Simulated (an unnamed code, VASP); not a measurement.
**Two plane-wave programs on GaN**

File INCAR:

```
ALGO = All
EDIFF = 1E-6
ENCUT = 800
GGA = PE
GGA_COMPAT = F
ISEARCH = 1
ISIF = 2
ISMEAR = 0
KPAR = 4
LASPH = T
LCHARG = F
LREAL = F
LWAVE = F
NBANDS = 36
NELM = 300
PREC = Accurate
SIGMA = 0.05
```

The input KPOINTS:

```
k-points
0
Gamma
  10 10 4
```

File POSCAR:

```
GaN
1.0
    2.2742384928     -2.2742384928      0.0000000000
    2.2742384928      0.0000000000     -2.2742384928
    4.7759008348      4.3210531362      4.5484769855
Ga N
3 3
Direct
    0.9208300000      0.0000000000      0.7917000000
    0.2874966667      0.3333333333      0.4583666667
    0.6541633333      0.6666666667      0.1250333333
    0.5791633333      0.6666666667      0.8750333333
    0.9458300000      0.0000000000      0.5417000000
    0.3124966667      0.3333333333      0.2083666667
```

Input for the unnamed code:

```yaml
crystal:
  lattice:
    - [2.2742384928, -2.2742384928, 0.0]
    - [2.2742384928, 0.0, -2.2742384928]
    - [4.7759008348, 4.3210531362, 4.5484769855]
  atoms:
    - { symbol: Ga, position: [0.92083, 0.0, 0.7917] }
    - { symbol: Ga, position: [0.2874966667, 0.3333333333, 0.4583666667] }
    - { symbol: Ga, position: [0.6541633333, 0.6666666667, 0.1250333333] }
    - { symbol: "N", position: [0.5791633333, 0.6666666667, 0.8750333333] }
    - { symbol: "N", position: [0.94583, 0.0, 0.5417] }
    - { symbol: "N", position: [0.3124966667, 0.3333333333, 0.2083666667] }
basis:
  ecutwfc: 420
kpoints:
  mp_grid: { grid: [10, 10, 4] }
hamiltonian:
  xc: pbe
scf:
  occupations: { method: gaussian, width: 0.05 }
output:
  forces: true
  stress: true
  eigenvalues: true
```

Alike in both runs: task single point; functional PBE; k mesh 10 × 10 × 4; occupations gaussian, width 0.05 eV; no spin polarisation.

|  | VASP | unnamed code |
| --- | --- | --- |
| version | VASP 6.6.1 | unnamed code |
| potentials or method | VASP PAW PBE potentials, release 64 (Ga_d, N) | scalar-relativistic, plane waves, PAW |
| plane-wave cutoff (eV) | 800 | 420 |
| valence electrons in the cell | 54 | 54 |

The unnamed code gave:

- gap on the k mesh at the Fermi level (eV): 1.38
- least direct gap on the mesh (eV): 1.38
- pressure (GPa): -0.2
- traceless stress, the component that is largest in VASP (GPa): -2.35
- rms of the force components (eV/Å): 0.164

**Question.** What did VASP give for the same quantities?

**Answer.** gap on the k mesh at the Fermi level (eV): 1.39; least direct gap on the mesh (eV): 1.39; pressure (GPa): -0.1; traceless stress, the component that is largest in VASP (GPa): -2.35; rms of the force components (eV/Å): 0.163.

Atom by atom the forces differ by 0.001 eV/Å (rms over components).

How long it took:

- unnamed code: 14 s of wall time on 2 threads of an Arm Neoverse V2, started by `dft run input.yaml --threads 2 --pin off --max-ram 5120MiB --backend cpu --events-out ev --progress --plain --runs-dir out`.

Each time is that of a single run on a shared host, so it is rough. A run may also have computed things that aren't shown. The unnamed code was a development build. These times show the scale of the cost.
